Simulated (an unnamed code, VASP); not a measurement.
One calculation of Sc3B2Sb, two programs

File INCAR:

```
PREC = Accurate ; ENCUT = 520
EDIFF = 1E-6 ; ISMEAR = 0
SIGMA = 0.1 ; LREAL = F
LASPH = T ; NELM = 150
ALGO = Normal ; ISIF = 2
LWAVE = F ; LCHARG = T
ISPIN = 2 ; MAGMOM = 0.26 0.26 0.91 0 0 0
LORBIT = 11 ; LMAXMIX = 4
GGA = PE ; LELF = T
LVHAR = T ; NBANDS = 35
```

The input KPOINTS:

```
Automatic mesh
0
Gamma
  8 8 6
```

Contents of POSCAR:

```
Sc3B2Sb
1.0
    5.2308647729      0.0000000000      0.0000000000
    0.0000000000      5.2308647729      0.0000000000
    0.0000000000      0.0000000000      5.9255857849
Sc B Sb
3 2 1
Direct
    0.0000000000      0.5000000000      0.0000000000
    0.5000000000      0.0000000000      0.0000000000
    0.0000000000      0.0000000000      0.5000000000
    0.5000000000      0.5000000000      0.6290949669
    0.5000000000      0.5000000000      0.3709050331
    0.5000000000      0.5000000000      0.0000000000
```

Input for the unnamed code:

```yaml
crystal:
  lattice:
    - [5.2308647729, 0.0, 0.0]
    - [0.0, 5.2308647729, 0.0]
    - [0.0, 0.0, 5.9255857849]
  atoms:
    - { symbol: Sc, position: [0.0, 0.5, 0.0], spin: 0.26 }
    - { symbol: Sc, position: [0.5, 0.0, 0.0], spin: 0.26 }
    - { symbol: Sc, position: [0.0, 0.0, 0.5], spin: 0.91 }
    - { symbol: B, position: [0.5, 0.5, 0.6290949669] }
    - { symbol: B, position: [0.5, 0.5, 0.3709050331] }
    - { symbol: Sb, position: [0.5, 0.5, 0.0] }
kpoints:
  mp_grid: { grid: [8, 8, 6] }
hamiltonian:
  xc: pbe
scf:
  occupations: { method: gaussian, width: 0.1 }
  initial_density: { chi_scale: 0.1 }
output:
  forces: true
  eigenvalues: true
  stress: true
magnetization:
  spin_polarized: true
accuracy: medium
```

Alike in both runs: task single point; functional PBE; k mesh 8 × 8 × 6; occupations gaussian, width 0.1 eV; collinear spin.

|  | VASP | unnamed code |
| --- | --- | --- |
| version | VASP 6.6.1 | unnamed code |
| potentials or method | VASP PAW PBE potentials, release 64 (Sc_sv, B, Sb) | scalar-relativistic, plane waves, PAW |
| plane-wave cutoff (eV) | 520 | 420 |
| valence electrons in the cell | 44 | 54 |

|  | VASP | unnamed code | unnamed code less VASP |
| --- | --- | --- | --- |
| gap on the k mesh at the Fermi level (eV) | none | none | - |
| pressure (GPa) | 0.1 | 0.0 | -0.13 |
| traceless stress, the component that is largest in VASP (GPa) | 0.17 | -0.01 | -0.178 |
| rms of the force components (eV/Å) | 0.024 | 0.000 | -0.0242 |
| net moment per atom (μB) | 0.37 | 0.37 | +0.001 |
| size of the moment on the site where the two differ most (μB) | 0.71 | 0.89 | +0.183 |

Site moments also hang on the region over which each program counts them. Atom by atom the forces differ by 0.024 eV/Å (rms over components). A gap of «none» marks a metal or a gap that the smearing closes. VASP's potentials hold 44 valence electrons a cell and the unnamed code's 54, so a difference there can come from the potentials and not from the codes.

Neither program's run includes spin-orbit coupling.

How long it took:

|  | unnamed code | VASP |
| --- | --- | --- |
| wall time | 103 s | not given |
| run on | 1 thread | 1 core |
| processor | Intel Xeon at 2.5 GHz (Skylake/Cascade Lake) | virtual AMD Turin |
| launch command | `dft run input.yaml --threads 1 --pin off --max-ram 2560MiB --backend cpu --events-out ev --progress --plain --runs-dir out` | `mpirun -np 1 vasp_std > vasp.out` |

Each run was timed once on a host shared with other jobs, which can slow it. A run may also have computed things that aren't shown. The unnamed code was a development build.
